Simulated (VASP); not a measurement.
Input of a VASP 6.6.1 run:

INCAR

```
SYSTEM = HfN
PREC = Accurate ; ENCUT = 520
EDIFF = 1E-7 ; ISMEAR = 0
SIGMA = 0.1 ; LREAL = Auto
LASPH = .True. ; NELM = 80
ALGO = Normal ; ISIF = 2
LWAVE = .False. ; LCHARG = .True.
LDIPOL = .True. ; IDIPOL = 3
DIPOL = 0.5 0.5 0.500 ; GGA = PE
LELF = .True. ; LVHAR = .True.
LVACPOTAV = .True. ; NBANDS = 100
```

Contents of KPOINTS:

```
regular mesh
0
Gamma
  11 5 1
  0 0 0
```

Contents of POSCAR:

```
HfN
1.0
    3.2157753977      0.0000000000      0.0000000000
    0.0000000000      7.8770088516      0.0000000000
    0.0000000000      0.0000000000     24.2831439574
Hf N
11 11
Direct
    0.5000000000      0.1663287071      0.3156874798
    0.0000000000      0.8184386495      0.3410752502
    0.5000000000      0.4972531083      0.3800197075
    0.0000000000      0.1686406413      0.4258455415
    0.5000000000      0.8390486144      0.4599040526
    0.0000000000      0.4999999976      0.5000000023
    0.5000000000      0.1609513841      0.5400959498
    0.0000000000      0.8313593650      0.5741544621
    0.5000000000      0.5027468979      0.6199802916
    0.0000000000      0.1815613532      0.6589247399
    0.5000000000      0.8336712989      0.6843125168
    0.5000000000      0.6777545551      0.3179340401
    0.0000000000      0.3275530660      0.3475217728
    0.5000000000      0.0036869415      0.3852664420
    0.0000000000      0.6691632709      0.4224045405
    0.5000000000      0.3358408177      0.4631481558
    0.0000000000      0.0000000040      0.5000000015
    0.5000000000      0.6641591802      0.5368518479
    0.0000000000      0.3308367269      0.5775954642
    0.5000000000     -0.0036869241      0.6147335568
    0.0000000000      0.6724469196      0.6524782296
    0.5000000000      0.3222454248      0.6820659547
```

Potentials or basis: VASP PAW PBE potentials, release 64 (Hf_pv, N).

Command:

```sh
$ cat potpaw_PBE.64/Hf_pv/POTCAR potpaw_PBE.64/N/POTCAR > POTCAR
$ mpirun -np 1 vasp_std > vasp.out
```

**Question.** What does it give for the largest force?

**Answer.** 0.131 eV/Å.

**Question.** What does it give for the band gap on the k mesh?

**Answer.** Zero (an odd number of electrons rules out a gap without spin polarisation).

Forces in eV/Å, atoms in the order of the input:
```
Hf   0.000  0.042  0.124
Hf   0.000 -0.052  0.060
Hf   0.000  0.008 -0.008
Hf   0.000 -0.008 -0.009
Hf   0.000  0.010  0.013
Hf   0.000  0.000  0.000
Hf   0.000 -0.010 -0.013
Hf   0.000  0.008  0.009
Hf   0.000 -0.008  0.008
Hf   0.000  0.052 -0.060
Hf   0.000 -0.042 -0.124
N    0.000  0.035  0.101
N    0.000 -0.033  0.055
N    0.000  0.015  0.010
N    0.000 -0.004 -0.003
N    0.000 -0.006  0.007
N    0.000  0.000  0.000
N    0.000  0.006 -0.007
N    0.000  0.004  0.003
N    0.000 -0.015 -0.010
N    0.000  0.033 -0.055
N    0.000 -0.035 -0.101
```

Caveat: spin-orbit coupling is left out, which moves the levels of the heavy elements.

Time and hardware: the PBE single point behind this (22 atoms in its input) took 36 min of wall time on one MPI rank of AMD EPYC 9R45 (Zen 5). The host was shared with other jobs.
